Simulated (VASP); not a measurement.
# CdSe (P6_3mc) in VASP: a series of runs, part 2 of 2

VASP 6.6.1. The steps go on from the part before.

## 3. Single point, BLYP

Input file INCAR:

```
SYSTEM = CdSe
PREC = Accurate
ENCUT = 500
EDIFF = 1E-6
ISMEAR = 1
SIGMA = 0.1
LREAL = .FALSE.
LASPH = .TRUE.
NELM = 120
ALGO = Normal
ISIF = 2
LWAVE = .FALSE.
LCHARG = .FALSE.
GGA = B5
ALDAX = 1.0
AGGAX = 1.0
AGGAC = 1.0
ALDAC = 0.0
NBANDS = 26
GGA_COMPAT = .FALSE.
```

Input file KPOINTS:

```
Automatic mesh
0
G
  6 6 4
  0 0 0
```

Input file POSCAR:

```
CdSe
1.0
    4.3000000000      0.0000000000      0.0000000000
   -2.1500000000      3.7239092363      0.0000000000
    0.0000000000      0.0000000000      7.0200000000
Cd Se
2 2
Direct
    0.3333333333      0.6666666667      0.0000000000
    0.6666666667      0.3333333333      0.5000000000
    0.3333333333      0.6666666667      0.3850000000
    0.6666666667      0.3333333333      0.8850000000
```

Potentials or basis: VASP PAW PBE potentials, release 64 (Cd, Se).

Run with:

```sh
$ cat potpaw_PBE.64/Cd/POTCAR potpaw_PBE.64/Se/POTCAR > POTCAR
$ mpirun -np 1 vasp_std > vasp.out
```

OUTCAR:

```text
SYSTEM = CdSe
   PREC = Accurate
   ENCUT = 500
   EDIFF = 1E-6
   ISMEAR = 1
   LREAL = .FALSE.
   LASPH = .TRUE.
   NELM = 120
   ISIF = 2
   GGA = B5

 ion  position               nearest neighbor table
   1  0.333  0.667  0.000-   4 2.61   4 2.61   4 2.61   3 2.70
   2  0.667  0.333  0.500-   3 2.61   3 2.61   3 2.61   4 2.70
   3  0.333  0.667  0.385-   2 2.61   2 2.61   2 2.61   1 2.70
   4  0.667  0.333  0.885-   1 2.61   1 2.61   1 2.61   2 2.70

  LATTYP: Found a hexagonal cell.
 ALAT       =     4.3000000000
 C/A-ratio  =     1.6325581395

  Lattice vectors:

 A1 = (   4.3000000000,   0.0000000000,   0.0000000000)
 A2 = (  -2.1500000000,   3.7239092363,   0.0000000000)
 A3 = (   0.0000000000,   0.0000000000,   7.0200000000)

Analysis of symmetry for initial positions (statically):
=====================================================================
 Subroutine PRICEL returns:
 Original cell was already a primitive cell.

 Routine SETGRP: Setting up the symmetry group for a
 hexagonal supercell.

 Subroutine GETGRP returns: Found 12 space group operations
 (whereof  6 operations were pure point group operations)
 out of a pool of 24 trial point group operations.

The static configuration has the point symmetry C_3v.
 The point group associated with its full space group is C_6v.

Analysis of symmetry for dynamics (positions and initial velocities):
=====================================================================
 Subroutine PRICEL returns:
 Original cell was already a primitive cell.

 Routine SETGRP: Setting up the symmetry group for a
 hexagonal supercell.

 Subroutine GETGRP returns: Found 12 space group operations
 (whereof  6 operations were pure point group operations)
 out of a pool of 24 trial point group operations.

The dynamic configuration has the point symmetry C_3v.
 The point group associated with its full space group is C_6v.

 Subroutine INISYM returns: Found 12 space group operations
 (whereof  6 operations are pure point group operations),
[... 116 lines left out ...]
     AMIX_MAG =   1.60;   BMIX_MAG =  1.00
  volume/ion in A,a.u.               =      28.10       189.64
  Fermi-wavevector in a.u.,A,eV,Ry     =   1.120059  2.116604 17.068937  1.254531
  Thomas-Fermi vector in A             =   2.256702
   LORBIT       =      0    0 simple, 1 ext, 2 COOP (PROOUT), +10 PAW based schemes
   GGA     = B5    functional components
   LHFCALC =     F    Hartree Fock is set to
   AEXX    =    0.0000 exact exchange contribution
   IVDW    =     0    specifies the selected vdW correction
   LEPSILON=     F    determine dielectric tensor
   LRPA    =     F    only Hartree local field effects (RPA)
 non-spin polarized calculation
 Methfessel and Paxton  Order N= 1 SIGMA  =   0.10
  energy-cutoff  :      500.00
  volume of cell :      112.41
 maximum number of plane-waves:      2868
 NGX is ok and might be reduce to    32

 number of electron      35.9999998 magnetization

 Free energy of the ion-electron system (eV)
  ---------------------------------------------------
  ext. energy  EPLUGINS =         0.00000000
  ---------------------------------------------------
  free energy    TOTEN  =        -8.83034798 eV

  energy without entropy =       -8.83057374  energy(sigma->0) =       -8.83042323

 E-fermi :   1.4065     XC(G=0):  -8.3962

 val. band max:        1.3329872122   @ k =   0.0000   0.0000   0.0000
 cond. band min:       1.9914875742   @ k =   0.0000   0.0000   0.0000
 fundamental gap:      0.6585003620
 Fermi energy:         1.4064670575

 k-point     1 :       0.0000    0.0000    0.0000
  band No.  band energies     occupation
      1     -11.2814      2.00000
      2     -10.9242      2.00000
      3      -6.6597      2.00000
      4      -6.6597      2.00000
      5      -6.6042      2.00000
      6      -6.6042      2.00000
[... 598 lines left out ...]
     25      10.0693      0.00000
     26      10.0693      0.00000

------------------------ aborting loop because EDIFF is reached ----------------------------------------

  FORCE on cell =-STRESS in cart. coord.  units (eV):
  Direction    XX          YY          ZZ          XY          YZ          ZX
  --------------------------------------------------------------------------------------
  -------------------------------------------------------------------------------------
  Total        4.9984367      4.9984367      3.4348191      0.0000000      0.0000000     -0.0000000
  in kB       71.2426599     71.2426599     48.9564366      0.0000000      0.0000000     -0.0000000
  external PRESSURE =      63.8139188 kB  Pullay stress =       0.0000000 kB

 VOLUME and BASIS-vectors are now :
 -----------------------------------------------------------------------------
  energy-cutoff  :      500.00
  volume of cell :      112.41
      direct lattice vectors                 reciprocal lattice vectors
     4.300000000  0.000000000  0.000000000     0.232558140  0.134267504  0.000000000
    -2.150000000  3.723909236  0.000000000     0.000000000  0.268535009  0.000000000
     0.000000000  0.000000000  7.020000000     0.000000000  0.000000000  0.142450142

 POSITION                                       TOTAL-FORCE (eV/Angst)
 -----------------------------------------------------------------------------------
     -0.00000      2.48261      0.00000         0.000000     -0.000000      0.318167
      2.15000      1.24130      3.51000        -0.000000      0.000000      0.318167
     -0.00000      2.48261      2.70270        -0.000000      0.000000     -0.318167
      2.15000      1.24130      6.21270         0.000000     -0.000000     -0.318167
 -----------------------------------------------------------------------------------
    total drift:                               -0.000000     -0.000000     -0.000039

  FREE ENERGIE OF THE ION-ELECTRON SYSTEM (eV)
  ---------------------------------------------------
  free  energy   TOTEN  =        -8.8303479750 eV

  energy  without entropy=       -8.8305737355  energy(sigma->0) =       -8.83042323
```

It took 88 s on 1 thread of Intel Xeon 8481C, shared host; peak memory 0.24 GiB.

Results:

* Free energy: -8.8303 eV
* Pressure: 6.4 GPa
* Largest force: 0.318 eV/Å
* Band gap on the k mesh: 0.66 eV

Forces in eV/Å, atoms in the order of the input:
```
Cd   0.000  0.000  0.318
Cd   0.000  0.000  0.318
Se   0.000  0.000 -0.318
Se   0.000  0.000 -0.318
```

Caveat: the cell stands under pressure; semilocal functionals underestimate gaps, and a narrow one can read as zero; the PAW data sets were made with another functional, which shifts forces and pressure a little.
